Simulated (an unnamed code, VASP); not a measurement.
# One calculation of ZnO, two programs

```xyz
8
Lattice="3.1873 0.0000 0.0000 -1.5937 2.7603 0.0000 0.0000 0.0000 23.6872" Properties=species:S:1:pos:R:3 pbc="T T T"
O     0.0000    1.8402    4.0000
O     1.5937    0.9201    6.5764
O     0.0000    1.8402    9.2382
O     1.5937    0.9201   11.8185
Zn    1.5937    0.9201    4.6265
Zn    0.0000    1.8402    7.2029
Zn    1.5937    0.9201    9.7167
Zn    0.0000    1.8402   12.1872
```

Alike in both runs: task single point; functional LDA; k mesh 9 × 9 × 1; occupations gaussian, width 0.05 eV; no spin polarisation.

```csv
,VASP,unnamed code
version,VASP 6.6.1,unnamed code
potentials or method,"VASP PAW LDA potentials, release 64 (O, Zn), cutoff 520 eV","scalar-relativistic, plane waves, PAW"
valence electrons in the cell,72,72
```

The unnamed code gave:

- gap on the k mesh at the Fermi level (eV): none
- rms of the force components (eV/Å): 0.633

Problem. What did VASP give for the same quantities?

Solution. gap on the k mesh at the Fermi level (eV): none; rms of the force components (eV/Å): 0.628.

LDA's correlation is that of Perdew and Zunger in VASP and of Perdew and Wang (1992) in the unnamed code. A gap of «none» marks a metal or a gap that the smearing closes. The unnamed code's warnings: vacuum below fermi.

How long it took:

- unnamed code: 9.3 s of wall time on 4 threads of an Arm Neoverse N1, started by `dft run input.yaml --threads 4 --pin off --max-ram 12288MiB --backend cpu --events-out ev --progress --plain --runs-dir out`.

Each time is that of a single run on a host shared with other jobs, which can slow it. A time includes anything else that the run computed. The unnamed code was a development build. These times show the scale of the cost.
